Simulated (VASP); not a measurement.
# Zn in VASP: relaxation of the atoms with PBE

Aim: the relaxation of the atoms of Zn with PBE.

Everything below comes from runs of VASP 6.6.1. Logs are shortened: lines on timing, memory, paths and dates and some standing lists are left out, and cuts for length are marked.

## (1) The cell of the first run

The cell holds a slab with vacuum, 3 atoms: a = 2.636 Å, b = 2.636 Å, c = 21.093 Å, α = 90.00°, β = 90.00°, γ = 120.00°.

## (2) Relaxation of the atoms, PBE

INCAR reads:

```
PREC = Accurate
ENCUT = 520
EDIFF = 1E-6
ISMEAR = -1
SIGMA = 0.08
LREAL = False
LASPH = True
NELM = 100
ALGO = Normal
ISIF = 2
LWAVE = False
LCHARG = False
LDIPOL = True
IDIPOL = 3
DIPOL = 0.5 0.5 0.500
GGA = PE
IBRION = 2
NSW = 60
EDIFFG = -0.01
```

KPOINTS reads:

```
Automatic mesh
0
Gamma
  16 16 1
```

POSCAR reads:

```
Zn
1.0
    2.6356265346      0.0000000000      0.0000000000
   -1.3178132673      2.2825195338      0.0000000000
    0.0000000000      0.0000000000     21.0925000000
Zn
3
Direct
    0.0000000000      0.0000000000      0.3792808542
    0.3333333340      0.6666666660      0.5000000000
    0.0000000000      0.0000000000      0.6207191458
```

Potentials or basis: VASP PAW PBE potentials, release 64 (Zn).

Launch:

```sh
> cat potpaw_PBE.64/Zn/POTCAR > POTCAR
> mpirun -np 1 vasp_std > vasp.out
```

OUTCAR:

```text
PREC = Accurate
   ENCUT = 520
   EDIFF = 1E-6
   ISMEAR = -1
   LREAL = False
   LASPH = True
   NELM = 100
   ISIF = 2
   GGA = PE
   IBRION = 2
   NSW = 60
   EDIFFG = -0.01

 ion  position               nearest neighbor table
   1  0.000  0.000  0.379-   2 2.97   2 2.97   2 2.97
   2  0.333  0.667  0.500-   1 2.97   3 2.97   1 2.97   3 2.97   1 2.97   3 2.97
   3  0.000  0.000  0.621-   2 2.97   2 2.97   2 2.97

  LATTYP: Found a hexagonal cell.
 ALAT       =     2.6356265346
 C/A-ratio  =     8.0028409652

  Lattice vectors:

 A1 = (   2.6356265346,   0.0000000000,   0.0000000000)
 A2 = (  -1.3178132673,   2.2825195338,   0.0000000000)
 A3 = (   0.0000000000,   0.0000000000,  21.0925000000)

Analysis of symmetry for initial positions (statically):
=====================================================================
 Subroutine PRICEL returns:
 Original cell was already a primitive cell.

 Routine SETGRP: Setting up the symmetry group for a
 hexagonal supercell.

 Subroutine GETGRP returns: Found 12 space group operations
 (whereof 12 operations were pure point group operations)
 out of a pool of 24 trial point group operations.

The static configuration has the point symmetry D_3h.

Analysis of symmetry for dynamics (positions and initial velocities):
=====================================================================
 Subroutine PRICEL returns:
 Original cell was already a primitive cell.

 Routine SETGRP: Setting up the symmetry group for a
 hexagonal supercell.

 Subroutine GETGRP returns: Found 12 space group operations
 (whereof 12 operations were pure point group operations)
 out of a pool of 24 trial point group operations.

The dynamic configuration has the point symmetry D_3h.

 Subroutine INISYM returns: Found 12 space group operations
 (whereof 12 operations are pure point group operations),
 and found     1 'primitive' translations

----------------------------------------------------------------------------------------

                                     Primitive cell

  volume of cell :     126.8897

  direct lattice vectors                    reciprocal lattice vectors
     2.635626535  0.000000000  0.000000000     0.379416426  0.219056176  0.000000000
    -1.317813267  2.282519534  0.000000000     0.000000000  0.438112351  0.000000000
     0.000000000  0.000000000 21.092500000     0.000000000  0.000000000  0.047410217

  length of vectors
     2.635626535  2.635626535 21.092500000     0.438112351  0.438112351  0.047410217

  position of ions in fractional coordinates (direct lattice)
     0.000000000  0.000000000  0.379280854
     0.333333334  0.666666666  0.500000000
     0.000000000  0.000000000  0.620719146

  ion indices of the primitive-cell ions
   primitive index   ion index
                 1           1
                 2           2
                 3           3

----------------------------------------------------------------------------------------

 KPOINTS: Automatic mesh

Automatic generation of k-mesh.
 Grid dimensions read from file:
 generate k-points for:   16   16    1

 Generating k-lattice:

  Cartesian coordinates                     Fractional coordinates (reciprocal lattice)
     0.023713527  0.013691011  0.000000000     0.062500000  0.000000000  0.000000000
     0.000000000  0.027382022  0.000000000     0.000000000  0.062500000  0.000000000
     0.000000000  0.000000000  0.047410217     0.000000000  0.000000000  1.000000000

  Length of vectors
     0.027382022  0.027382022  0.047410217

  Shift w.r.t. Gamma in fractional coordinates (k-lattice)
     0.000000000  0.000000000  0.000000000

 Subroutine IBZKPT returns following result:
 ===========================================

 Found     30 irreducible k-points:

 Following reciprocal coordinates:
            Coordinates               Weight
  0.000000  0.000000  0.000000      1.000000
  0.062500  0.000000  0.000000      6.000000
  0.125000  0.000000  0.000000      6.000000
  0.187500  0.000000  0.000000      6.000000
  0.250000  0.000000  0.000000      6.000000
  0.312500  0.000000  0.000000      6.000000
[... 16 lines left out ...]
  0.187500  0.187500  0.000000      6.000000
  0.250000  0.187500  0.000000     12.000000
 [... further k-points ...]
   k-points           NKPTS =     30   k-points in BZ     NKDIM =     30   number of bands    NBANDS=     22
   number of dos      NEDOS =    301   number of ions     NIONS =      3
   total plane-waves  NPLWV =  64000
   dimension x,y,z NGX =    20 NGY =   20 NGZ =  160
   dimension x,y,z NGXF=    40 NGYF=   40 NGZF=  320
   ions per type =               3
   NGX,Y,Z   is equivalent  to a cutoff of  12.62, 12.62, 12.61 a.u.
   NGXF,Y,Z  is equivalent  to a cutoff of  25.23, 25.23, 25.22 a.u.
 SYSTEM =  unknown system
   PREC   = accura    normal or accurate (medium, high low for compatibility)
   ISTART =      0    job   : 0-new  1-cont  2-samecut
   ICHARG =      2    charge: 1-file 2-atom 10-const
   ISPIN  =      1    spin polarized calculation?
   LNONCOLLINEAR =      F non collinear calculations
   LSORBIT =      F    spin-orbit coupling
   LASPH  =      T    aspherical Exc in radial PAW
   ENCUT  =  520.0 eV  38.22 Ry    6.18 a.u.   4.90  4.90 39.22*2*pi/ulx,y,z
   NELM   =    100;   NELMIN=  2; NELMDL= -5     # of ELM steps
   EDIFF  = 0.1E-05   stopping-criterion for ELM
   LREAL  =      F    real-space projection
   EDIFFG = -.1E-01   stopping-criterion for IOM
   NSW    =     60    number of steps for IOM
   IBRION =      2    ionic relax: 0-MD 1-quasi-New 2-CG
   NFREE  =      1    steps in history (QN), initial steepest desc. (CG)
   ISIF   =      2    stress and relaxation
   ISYM   =      2    0-nonsym 1-usesym 2-fastsym
   POTIM  = 0.5000    time-step for ionic-motion
   TEBEG  =    0.0;   TEEND  =   0.0 temperature during run
   PSTRESS=    0.0 pullay stress
   NELECT =      36.0000    total number of electrons
   NUPDOWN=      -1.0000    fix difference up-down
   EMIN   =  10.00;   EMAX   =-10.00  energy-range for DOS
   EFERMI =   0.00;   METHOD = LEGACY
   ISMEAR =    -1;   SIGMA  =   0.08  broadening in eV -4-tet -1-fermi 0-gaus
   EFERMI_NEDOS =   21; number of points for ismear=-14 and -15
   IALGO  =     38    algorithm
   IMIX   =      4    mixing-type and parameters
     AMIX     =   0.40;   BMIX     =  1.00
     AMIX_MAG =   1.60;   BMIX_MAG =  1.00
  volume/ion in A,a.u.               =      42.30       285.43
  Fermi-wavevector in a.u.,A,eV,Ry     =   1.075722  2.032820 15.744370  1.157179
  Thomas-Fermi vector in A             =   2.211587
   LORBIT       =      0    0 simple, 1 ext, 2 COOP (PROOUT), +10 PAW based schemes
   GGA     = PE    functional components
   LHFCALC =     F    Hartree Fock is set to
   AEXX    =    0.0000 exact exchange contribution
   IVDW    =     0    specifies the selected vdW correction
   LEPSILON=     F    determine dielectric tensor
   LRPA    =     F    only Hartree local field effects (RPA)
 conjugate gradient relaxation of ions
 non-spin polarized calculation
  energy-cutoff  :      520.00
  volume of cell :      126.89
 maximum number of plane-waves:      3465
 NGX is ok and might be reduce to    20

--------------------------------------- Ionic step        1  -------------------------------------------

 number of electron      35.9999971 magnetization

 Free energy of the ion-electron system (eV)
  ---------------------------------------------------
  ext. energy  EPLUGINS =         0.00000000
  ---------------------------------------------------
  free energy    TOTEN  =        -3.09284266 eV

  energy without entropy =       -3.06897186  energy(sigma->0) =       -3.08090726

------------------------ aborting loop because EDIFF is reached ----------------------------------------

  FORCE on cell =-STRESS in cart. coord.  units (eV):
  Direction    XX          YY          ZZ          XY          YZ          ZX
  --------------------------------------------------------------------------------------
  -------------------------------------------------------------------------------------
  Total       -0.7407246     -0.7407246     -0.1779551      0.0000000     -0.0000000      0.0000000
  in kB       -9.3527842     -9.3527842     -2.2469558      0.0000000     -0.0000000      0.0000000
  external PRESSURE =      -6.9841747 kB  Pullay stress =       0.0000000 kB
[... 96 lines left out ...]
  energy  without entropy=       -3.0692557379  energy(sigma->0) =       -3.08127414

--------------------------------------- Ionic step        4  -------------------------------------------

 number of electron      35.9999971 magnetization

 dipolmoment           0.000000      0.000000      0.000000 electrons x Angstroem

------------------------ aborting loop because EDIFF is reached ----------------------------------------

  FORCE on cell =-STRESS in cart. coord.  units (eV):
  Direction    XX          YY          ZZ          XY          YZ          ZX
  --------------------------------------------------------------------------------------
  -------------------------------------------------------------------------------------
  Total       -0.6727908     -0.6727908     -0.1426607      0.0000000     -0.0000000      0.0000000
  in kB       -8.4950163     -8.4950163     -1.8013102      0.0000000     -0.0000000      0.0000000
  external PRESSURE =      -6.2637810 kB  Pullay stress =       0.0000000 kB
[... 59 lines left out ...]
  energy  without entropy=       -3.0706436770  energy(sigma->0) =       -3.08275904

--------------------------------------- Ionic step        6  -------------------------------------------

 number of electron      35.9999966 magnetization

 dipolmoment           0.000000      0.000000     -0.000000 electrons x Angstroem

 Free energy of the ion-electron system (eV)
  ---------------------------------------------------
  ext. energy  EPLUGINS =         0.00000000
  ---------------------------------------------------
  free energy    TOTEN  =        -3.09559088 eV

  energy without entropy =       -3.07293907  energy(sigma->0) =       -3.08426497

 E-fermi :  -1.6693     XC(G=0):  -4.8506

 val. band max:       -1.7153900200   @ k =   0.3750   0.1250   0.0000
 cond. band min:      -1.6679483222   @ k =   0.3750   0.1875   0.0000
 fundamental gap:      0.0474416979
 Fermi energy:        -1.6692669789

 k-point     1 :       0.0000    0.0000    0.0000
  band No.  band energies     occupation
      1     -11.5072      2.00000
      2     -10.3779      2.00000
      3     -10.1085      2.00000
      4      -9.3424      2.00000
      5      -9.1835      2.00000
      6      -9.1835      2.00000
[... 574 lines left out ...]
      6      -9.1428      2.00000
[... 14 lines left out ...]
     21       3.9688      0.00000
     22       4.4364      0.00000

 [... further k-points ...]

------------------------ aborting loop because EDIFF is reached ----------------------------------------

 vacuum level on the upper side and lower side of the slab       (xc-potential included)        -0.011        -0.011

  FORCE on cell =-STRESS in cart. coord.  units (eV):
  Direction    XX          YY          ZZ          XY          YZ          ZX
  --------------------------------------------------------------------------------------
  -------------------------------------------------------------------------------------
  Total       -0.4187128     -0.4187128      0.0210859      0.0000000     -0.0000000     -0.0000000
  in kB       -5.2868910     -5.2868910      0.2662419      0.0000000     -0.0000000     -0.0000000
  external PRESSURE =      -3.4358467 kB  Pullay stress =       0.0000000 kB

 VOLUME and BASIS-vectors are now :
 -----------------------------------------------------------------------------
  energy-cutoff  :      520.00
  volume of cell :      126.89
      direct lattice vectors                 reciprocal lattice vectors
     2.635626535  0.000000000  0.000000000     0.379416426  0.219056176  0.000000000
    -1.317813267  2.282519534  0.000000000     0.000000000  0.438112351  0.000000000
     0.000000000  0.000000000 21.092500000     0.000000000  0.000000000  0.047410217
[... 9 lines left out ...]
  FREE ENERGIE OF THE ION-ELECTRON SYSTEM (eV)
  ---------------------------------------------------
  free  energy   TOTEN  =        -3.0955908810 eV

  energy  without entropy=       -3.0729390669  energy(sigma->0) =       -3.08426497

 reached required accuracy - stopping structural energy minimisation

 vacuum level on the upper side and lower side of the slab         2.559         2.559
```

Wall time 3.6 min (1 thread of Intel Xeon Platinum 8488C (Sapphire Rapids), shared host); peak memory 0.27 GiB.

Results:

| Property | Result |
| --- | --- |
| Free energy | -3.0956 eV |
| Energy gained by relaxing | 0.9 meV/atom |
| Ionic steps | 6 |
| Largest force after relaxing | 0.003 eV/Å |
| Band gap on the k mesh | zero (bands 18 and 19 overlap by 3.46 eV) |

Forces in eV/Å, atoms in the order of the input:
```
Zn   0.000  0.000 -0.003
Zn   0.000  0.000  0.000
Zn   0.000  0.000  0.003
```

Step by step:
```
step  energy change (eV)  largest force (eV/Å)  pressure (GPa)
   1              0.0000                0.0344           -0.70
   2             -0.0001                0.0323           -0.68
   3             -0.0004                0.0299           -0.70
   4             -0.0011                0.0269           -0.63
   5             -0.0020                0.0198           -0.55
   6             -0.0027                0.0030           -0.34
```

Final structure:
```
Zn
1.0
     2.63563    0.00000    0.00000
    -1.31781    2.28252    0.00000
     0.00000    0.00000   21.09250
Zn
3
Direct
  0.00000 0.00000 0.38290
  0.33333 0.66667 0.50000
  0.00000 0.00000 0.61710
```

Levels at points of the mesh, in eV from the Fermi level:
```csv
k point,band 14,band 15,band 16,band 17,band 18,band 19,band 20,band 21,band 22
"(0.00, 0.00, 0.00)",-6.84,-6.84,-6.82,-6.82,-4.88,-2.08,1.61,3.72,4.16
"(0.50, 0.00, 0.00)",-6.54,-6.54,-2.18,-1.49,-1.13,0.78,1.78,2.58,5.06
```

The gap in the log of VASP goes by the Fermi energy; the results here count the filled bands.